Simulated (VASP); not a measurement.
# Te2Mo (P6_3/mmc) in VASP: a series of runs, part 2 of 2

VASP 6.6.1. Earlier steps stand in the parts before.

## 4. Relaxation of cell and atoms, PBEsol

This run uses another cell than the first one, of 24.96 Å³/atom.

The input, INCAR:

```
PREC = Accurate ; ENCUT = 600
EDIFF = 1E-6 ; ISMEAR = -1
SIGMA = 0.05 ; LREAL = F
LASPH = T ; NELM = 80
ALGO = Normal ; ISIF = 3
LWAVE = F ; LCHARG = F
GGA = PS ; IBRION = 2
NSW = 100 ; EDIFFG = -0.002
```

The input, KPOINTS:

```
regular mesh
0
Gamma
  8 8 2
```

The input, POSCAR:

```
Te2Mo
1.0
    3.5182000000      0.0000000000      0.0000000000
   -1.7591000000      3.0468505756      0.0000000000
    0.0000000000      0.0000000000     13.9736000000
Te Mo
4 2
Direct
    0.3333333333      0.6666666667      0.6210000000
    0.6666666667      0.3333333333      0.1210000000
    0.3333333333      0.6666666667      0.8790000000
    0.6666666667      0.3333333333      0.3790000000
    0.3333333333      0.6666666667      0.2500000000
    0.6666666667      0.3333333333      0.7500000000
```

Potentials or basis: VASP PAW PBE potentials, release 64 (Te, Mo_sv).

Launch:

```sh
cat potpaw_PBE.64/Te/POTCAR potpaw_PBE.64/Mo_sv/POTCAR > POTCAR
mpirun -np 1 vasp_std > vasp.out
```

OUTCAR:

```text
PREC = Accurate
   ENCUT = 600
   EDIFF = 1E-6
   ISMEAR = -1
   LREAL = F
   LASPH = T
   NELM = 80
   ISIF = 3
   GGA = PS
   IBRION = 2
   NSW = 100
   EDIFFG = -0.002

 ion  position               nearest neighbor table
   1  0.333  0.667  0.621-   6 2.72   6 2.72   6 2.72   3 3.61
   2  0.667  0.333  0.121-   5 2.72   5 2.72   5 2.72   4 3.61
   3  0.333  0.667  0.879-   6 2.72   6 2.72   6 2.72   1 3.61
   4  0.667  0.333  0.379-   5 2.72   5 2.72   5 2.72   2 3.61
   5  0.333  0.667  0.250-   2 2.72   4 2.72   2 2.72   4 2.72   2 2.72   4 2.72
   6  0.667  0.333  0.750-   1 2.72   3 2.72   1 2.72   3 2.72   1 2.72   3 2.72

  LATTYP: Found a hexagonal cell.
 ALAT       =     3.5182000000
 C/A-ratio  =     3.9718037633

  Lattice vectors:

 A1 = (   3.5182000000,   0.0000000000,   0.0000000000)
[... 189 lines left out ...]
  -------------------------------------------------------------------------------------
  Total       -1.1642026     -1.1642026     -0.4888082      0.0000000      0.0000000      0.0000000
  in kB      -12.4525750    -12.4525750     -5.2284028      0.0000000      0.0000000      0.0000000
  external PRESSURE =     -10.0445176 kB  Pullay stress =       0.0000000 kB
[... 107 lines left out ...]
--------------------------------------- Ionic step        4  -------------------------------------------

 number of electron      52.0000001 magnetization

 Free energy of the ion-electron system (eV)
  ---------------------------------------------------
  ext. energy  EPLUGINS =         0.00000000
  ---------------------------------------------------
  free energy    TOTEN  =       -39.39514763 eV

  energy without entropy =      -39.39511688  energy(sigma->0) =      -39.39513226

 E-fermi :   8.4989     XC(G=0): -10.6384

 val. band max:        8.1262886445   @ k =   0.0000   0.0000   0.0000
 cond. band min:       8.9362168851   @ k =   0.2500   0.1250   0.0000
 fundamental gap:      0.8099282406
 Fermi energy:         8.4989319837

 k-point     1 :       0.0000    0.0000    0.0000
  band No.  band energies     occupation
      1     -52.5440      2.00000
      2     -52.5440      2.00000
      3     -26.7554      2.00000
      4     -26.7553      2.00000
      5     -26.6055      2.00000
      6     -26.6055      2.00000
[... 702 lines left out ...]
  FREE ENERGIE OF THE ION-ELECTRON SYSTEM (eV)
  ---------------------------------------------------
  free  energy   TOTEN  =       -39.3951476347 eV

  energy  without entropy=      -39.3951168823  energy(sigma->0) =      -39.39513226

 reached required accuracy - stopping structural energy minimisation
```

OSZICAR:

```text
N       E                     dE             d eps       ncg     rms          rms(c)
DAV:   1     0.440233792403E+03    0.44023E+03   -0.29269E+04  1432   0.169E+03
[... 39 lines left out ...]
DAV:   1    -0.394062704785E+02   -0.12995E-01   -0.44379E-01  1240   0.458E+00    0.727E-01
DAV:   2    -0.393972644766E+02    0.90060E-02   -0.22266E-02  1345   0.823E-01    0.332E-01
DAV:   3    -0.393955885527E+02    0.16759E-02   -0.33616E-03  1455   0.323E-01    0.173E-01
DAV:   4    -0.393951923172E+02    0.39624E-03   -0.90721E-04  1501   0.148E-01    0.880E-02
DAV:   5    -0.393951625203E+02    0.29797E-04   -0.40092E-04  1515   0.925E-02    0.548E-02
DAV:   6    -0.393951467441E+02    0.15776E-04   -0.11178E-04  1525   0.439E-02    0.964E-03
DAV:   7    -0.393951476347E+02   -0.89064E-06   -0.65902E-06  1268   0.115E-02
   4 F= -.39395148E+02 E0= -.39395132E+02  d E =-.187237E-02
```

Wall time 5.6 min (1 thread of Intel Xeon Platinum 8259CL at 2.50GHz (Skylake/Cascade Lake), shared host); peak memory 0.35 GiB.

What came out:

```
Free energy                           : -39.3951 eV
Relaxed volume                        : 24.67 Å³/atom
Relaxed cell                          : a = 3.494 Å, b = 3.494 Å, c = 14.000 Å, α = 90.00°, β = 90.00°, γ = 120.00°
Space group after relaxing (to 0.1 Å) : P6_3/mmc (No. 194)
Energy gained by relaxing             : 1.2 meV/atom
Ionic steps                           : 4
Pressure after relaxing               : 0.0 GPa
Band gap on the k mesh                : 0.81 eV (least direct gap 1.25 eV)
```

Step by step:
```csv
step,energy change (eV),largest force (eV/Å),pressure (GPa),volume (Å³)
1,0.0000,0.0625,-1.00,149.79
2,0.0030,0.2507,1.51,146.42
3,-0.0055,0.0744,0.12,148.27
4,-0.0074,0.0006,0.00,148.00
```

Final structure:
```cif
data_structure
_symmetry_space_group_name_H-M 'P 1'
_symmetry_Int_Tables_number 1
_cell_length_a 3.4939
_cell_length_b 3.4939
_cell_length_c 13.9999
_cell_angle_alpha 90.000
_cell_angle_beta 90.000
_cell_angle_gamma 120.000
_cell_volume 148.00
loop_
_atom_site_label
_atom_site_type_symbol
_atom_site_fract_x
_atom_site_fract_y
_atom_site_fract_z
_atom_site_occupancy
Te1 Te 0.33333 0.66667 0.62091 1
Te2 Te 0.66667 0.33333 0.12091 1
Te3 Te 0.33333 0.66667 0.87909 1
Te4 Te 0.66667 0.33333 0.37909 1
Mo1 Mo 0.33333 0.66667 0.25000 1
Mo2 Mo 0.66667 0.33333 0.75000 1
```

Levels at points of the mesh, in eV from the valence-band top:
```csv
k point,band 23,band 24,band 25,band 26,band 27,band 28,band 29,band 30
"(0.00, 0.00, 0.00)",-0.95,-0.95,-0.35,0.00,3.03,3.03,3.17,3.17
"(0.50, 0.00, 0.00)",-1.00,-0.96,-0.51,-0.22,1.36,1.42,1.51,1.88
"(0.00, 0.00, 0.50)",-0.97,-0.97,-0.09,-0.09,3.07,3.07,3.07,3.07
"(0.50, 0.00, 0.50)",-0.96,-0.96,-0.36,-0.36,1.38,1.38,1.71,1.71
```

Caveat: the PAW data sets were made with another functional, which shifts forces and pressure a little; spin-orbit coupling is left out, which moves the levels of the heavy elements; this functional lacks dispersion, which binds layers or chains, so the pressure and a relaxed spacing across them are unreliable. A k mesh can miss the band edges.

## 5. Overview

| task | cell | k mesh | cutoff (eV) | smearing | gap on the mesh (eV) | pressure (GPa) | largest force (eV/Å) |
| --- | --- | --- | --- | --- | --- | --- | --- |
| single point | a = 3.459, b = 3.459, c = 13.868 Å, angles 90.0, 90.0, 120.0°, 6 atoms, atomic positions A | 6 × 6 × 2 | 520 | gaussian 0.01 eV | 0.81 | 1.6 | 0.03 |
| single point | a = 3.494, b = 3.494, c = 14.009 Å, angles 90.0, 90.0, 120.0°, 6 atoms, atomic positions B | 8 × 8 × 2 | 520 | fermi-dirac 0.05 eV | 0.81 | 0.1 | 0.03 |
| relaxation of cell and atoms | relaxed from a = 3.518, b = 3.518, c = 13.974 Å, angles 90.0, 90.0, 120.0°, 6 atoms, atomic positions C | 8 × 8 × 2 | 600 | fermi-dirac 0.05 eV | 0.81 | 0.0 | - |

Alike in all rows: level PBEsol; potentials or basis VASP PAW PBE potentials, release 64 (Te, Mo_sv); no spin polarisation.

Caveats: the PAW data sets were made with another functional, which shifts forces and pressure a little; spin-orbit coupling is left out, which moves the levels of the heavy elements; this functional lacks dispersion, which binds layers or chains, so the pressure and a relaxed spacing across them are unreliable.

Total energies depend on the potentials used, so only differences within one code and one set of settings carry meaning.
